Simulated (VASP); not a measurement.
Write the native input for VASP 6.6.1 that does the following.

* Task: single point
* Functional: PBE
* Potentials or basis: VASP PAW PBE potentials, release 64 (Zr_sv, Hf_pv, Ge_d)
* Cutoff: 500 eV
* k mesh: 4 × 4 × 4
* Occupations: gaussian, width 0.2 eV
* Spin: no spin polarisation
* Dipole correction: no
* Further INCAR settings: ALGO = Normal; EDIFF = 1e-06; NBANDS = 46

The structure of Hf2ZrGe3 lies in POSCAR:

```
Hf2ZrGe3
1.0
    5.5701788222      0.0000000029      0.0000000000
   -2.7850894136      4.8239163622      0.0000000000
    0.0000000000      0.0000000000      4.5015172867
Zr Hf Ge
1 2 3
Direct
    0.0000000000      0.0000000000      0.5000000000
    0.6666666667      0.3333333333      0.5010965194
    0.3333333333      0.6666666667      0.4989034806
    0.5000000000      0.0000000000      0.0000000000
    0.0000000000      0.5000000000      0.0000000000
    0.5000000000      0.5000000000      0.0000000000
```

The cell was built from a structure type or drawn by symmetry, and may not be a known phase.

The input as run:

INCAR

```
  PREC = Accurate
  ENCUT = 500
  EDIFF = 1E-6
  ISMEAR = 0
  SIGMA = 0.2
  LREAL = F
  LASPH = T
  NELM = 120
  ALGO = Normal
  ISIF = 2
  LWAVE = F
  LCHARG = T
  GGA = PE
  LELF = T
  LVHAR = T
  NBANDS = 46
  GGA_COMPAT = F
```

KPOINTS

```
Automatic mesh
0
Gamma
  4 4 4
```

Potentials or basis: VASP PAW PBE potentials, release 64 (Zr_sv, Hf_pv, Ge_d).

Run with:

```sh
$ cat potpaw_PBE.64/Zr_sv/POTCAR potpaw_PBE.64/Hf_pv/POTCAR potpaw_PBE.64/Ge_d/POTCAR > POTCAR
$ mpirun -np 1 vasp_std > vasp.out
```

It gave:

* Pressure: 0.2 GPa
* Largest force: 0.071 eV/Å
* Band gap on the k mesh: zero (bands 37 and 38 overlap by 0.60 eV)

Caveat: spin-orbit coupling is left out, which moves the levels of the heavy elements.

Wall time 88 s on 1 thread of Intel(R) Xeon(R) Platinum 8488C (Sapphire Rapids), with other jobs on the host, peak memory 0.27 GiB.
